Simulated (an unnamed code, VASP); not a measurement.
**MgI2: VASP beside the unnamed code**

```
CELL_PARAMETERS angstrom
5.62343 0.00000 0.00000
0.00000 5.62339 0.00000
0.00000 0.00000 23.80000
ATOMIC_POSITIONS crystal
Mg 0.50000 0.50000 0.29412
I 0.00000 0.50000 0.29412
I 0.50000 0.00000 0.29412
```

Alike in both runs: functional PBE; k mesh 6 × 6 × 1; occupations gaussian, width 0.02 eV; no spin polarisation.

The unnamed code relaxed the structure, and its values are those at the end. VASP's run is a single point on that final structure, the one shown.

```csv
,VASP,unnamed code
version,VASP 6.6.1,unnamed code
potentials or method,"VASP PAW PBE potentials, release 64 (Mg, I)","scalar-relativistic, plane waves, PAW"
plane-wave cutoff (eV),520,420
valence electrons in the cell,16,44
```

```csv
,VASP,unnamed code,unnamed code less VASP
gap on the k mesh at the Fermi level (eV),0.52,0.53,+0.014
least direct gap on the mesh (eV),1.29,1.31,+0.016
```

VASP's potentials hold 16 valence electrons a cell and the unnamed code's 44, so a difference there can come from the potentials and not from the codes. The unnamed code's warnings: xc potential rough in thin density.

Spin-orbit coupling is off throughout.

Run times:

|  | VASP | unnamed code |
| --- | --- | --- |
| wall time | not given | 78 s |
| run on | 1 core | 1 thread |
| processor | Intel Xeon 6975P-C (Granite Rapids) | Arm Neoverse V2 |
| launch command | `mpirun -np 1 vasp_std > vasp.out` | `dft run input.yaml --threads 1 --pin off --max-ram 2560MiB --backend cpu --events-out ev --progress --plain --runs-dir out` |

Each time is that of a single run on a shared host, so it is rough. The unnamed code's time covers its whole relaxation, of 4 steps. The unnamed code was a development build.
